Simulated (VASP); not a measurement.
A run of VASP 6.6.1 is set up as follows.

The input INCAR:

```
SYSTEM = NiO
  PREC = Accurate
  ENCUT = 600
  EDIFF = 1E-6
  ISMEAR = -1
  SIGMA = 0.15
  LREAL = .False.
  LASPH = .True.
  NELM = 200
  ALGO = Normal
  ISIF = 2
  LWAVE = .False.
  LCHARG = .False.
  ISPIN = 2
  MAGMOM = 2 0
  LORBIT = 11
  LMAXMIX = 4
  LDAU = .True.
  LDAUTYPE = 2
  LDAUL = 2 -1
  LDAUU = 6 0
  LDAUJ = 0 0
  LDAUPRINT = 1
  GGA = PE
  IVDW = 12
  NBANDS = 19
  GGA_COMPAT = .False.
```

File KPOINTS:

```
Automatic mesh
0
Gamma
  13 13 13
  0 0 0
```

File POSCAR:

```
NiO
1.0
    0.0000000000      2.0859000000      2.0859000000
    2.0859000000      0.0000000000      2.0859000000
    2.0859000000      2.0859000000      0.0000000000
Ni O
1 1
Direct
    0.0000000000      0.0000000000      0.0000000000
    0.5000000000      0.5000000000      0.5000000000
```

Potentials or basis: VASP PAW PBE potentials, release 64 (Ni, O).

Command:

```sh
$ cat potpaw_PBE.64/Ni/POTCAR potpaw_PBE.64/O/POTCAR > POTCAR
$ mpirun -np 1 vasp_std > vasp.out
```

Problem. Estimate the band gap on the k mesh.

Solution. 2.43 eV (least direct gap 3.15 eV).

Problem. Estimate the net moment.

Solution. 2.00 μB per cell.

Problem. What does it give for the pressure?

Solution. 0.1 GPa.

Problem. What does it give for the dispersion energy per atom?

Solution. -0.266 eV.

Eigenvalues of the final occupation matrices:
```csv
site,spin,trace,eigenvalues
site 1 d,1,5.02,0.98 0.98 0.98 1.04 1.04
site 1 d,2,3.23,0.14 0.14 0.98 0.98 0.98
```

Caveat: an odd mesh through Γ misses points on the zone boundary, where band edges can lie; a cell with one magnetic atom can't hold antiferromagnetic order, which such compounds often take. The state reached can hang on the start; a lower one may exist.

The PBE+D3(BJ)+U single point behind this (2 atoms in its input) took 2.5 min (wall time) on one MPI rank of Intel Xeon 8259CL. The host was shared, so the time is rough.
